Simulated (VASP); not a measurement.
Wanted: the native input for a VASP 6.6.1 run.

```
Task                               : single point
Functional                         : HSE06
Potentials or basis                : VASP PAW PBE potentials, release 64 (Pb_d, S)
Cutoff                             : 520 eV
k mesh                             : 6 × 6 × 2
Occupations                        : methfessel-paxton, width 0.05 eV
Spin                               : no spin polarisation
Dipole correction                  : no
Grid for exact exchange (PRECFOCK) : Normal
Further INCAR settings             : ALGO = Normal; EDIFF = 1e-07; NBANDS = 28
Share of exact exchange            : 0.25
Screening parameter                : 0.2079 1/Å
```

The system is PbS.

```xyz
4
Lattice="2.0429 -3.5385 0.0000 2.0429 3.5385 0.0000 0.0000 0.0000 7.4692" Properties=species:S:1:pos:R:3 pbc="T T T"
Pb    2.0429    3.5385    3.6070
Pb    2.0429   -3.5385    7.3416
S     2.0429   -1.1795    5.2007
S     2.0429    1.1795    1.4661
```

These files were run (other wordings do the same):

POSCAR

```
PbS
1.0
    2.0429167103     -3.5384928845      0.0000000000
    2.0429167103      3.5384928845      0.0000000000
    0.0000000000      0.0000000000      7.4692080844
Pb S
2 2
Direct
   -0.0000017378      1.0000017378      0.4829158743
    1.0000017378     -0.0000017378      0.9829158743
    0.6666675205      0.3333324795      0.6962841257
    0.3333324795      0.6666675205      0.1962841257
```

INCAR.step1

```
SYSTEM = PbS
ALGO     = Normal         ! electronic algorithm
EDIFF    = 1E-5           ! SCF threshold, eV
ENCUT    = 520            ! plane-wave cutoff, eV
GGA      = PE             ! functional
ISIF     = 2              ! what is computed and relaxed
ISMEAR   = 1              ! smearing method
KPAR     = 4            
LASPH    = .TRUE.         ! aspherical terms in the spheres
LCHARG   = .FALSE.        ! write CHGCAR
LREAL    = .FALSE.        ! projectors in reciprocal space
LWAVE    = .TRUE.         ! write WAVECAR
NBANDS   = 28             ! bands
NELM     = 60             ! most SCF steps
PREC     = Accurate       ! precision mode
SIGMA    = 0.05           ! smearing width, eV
```

INCAR.step2

```
SYSTEM = PbS
ALGO     = Normal         ! electronic algorithm
EDIFF    = 1E-7           ! SCF threshold, eV
ENCUT    = 520            ! plane-wave cutoff, eV
GGA      = PE             ! functional
HFSCREEN = 0.2079         ! screening, 1/A
ISIF     = 2              ! what is computed and relaxed
ISMEAR   = 1              ! smearing method
ISTART   = 1            
KPAR     = 4            
LASPH    = .TRUE.         ! aspherical terms in the spheres
LCHARG   = .FALSE.        ! write CHGCAR
LHFCALC  = .TRUE.         ! exact exchange
LREAL    = .FALSE.        ! projectors in reciprocal space
LWAVE    = .FALSE.        ! write WAVECAR
NBANDS   = 28             ! bands
NELM     = 60             ! most SCF steps
PREC     = Accurate       ! precision mode
PRECFOCK = Normal       
SIGMA    = 0.05           ! smearing width, eV
```

KPOINTS

```
k-points
0
G
  6 6 2
  0 0 0
```

Potentials or basis: VASP PAW PBE potentials, release 64 (Pb_d, S).

Launch:

```sh
$ cat potpaw_PBE.64/Pb_d/POTCAR potpaw_PBE.64/S/POTCAR > POTCAR
$ cp INCAR.step1 INCAR
$ mpirun -np 4 vasp_std > vasp.out
$ cp INCAR.step2 INCAR
$ mpirun -np 4 vasp_std > vasp.out
```

Results of the run:

* Pressure: 0.8 GPa
* Largest force: 0.054 eV/Å
* Band gap on the k mesh: 0.70 eV (least direct gap 1.09 eV)

Caveat: the k points lie up to 0.42 Å⁻¹ apart; the PAW data sets were made with another functional, which shifts forces and pressure a little; spin-orbit coupling is left out, which moves the levels of the heavy elements.

Wall time 82 min on 4 MPI ranks on Intel(R) Xeon(R) Platinum 8259CL CPU @ 2.50GHz (Skylake/Cascade Lake), on a shared host, peak memory 0.4 GiB a rank.
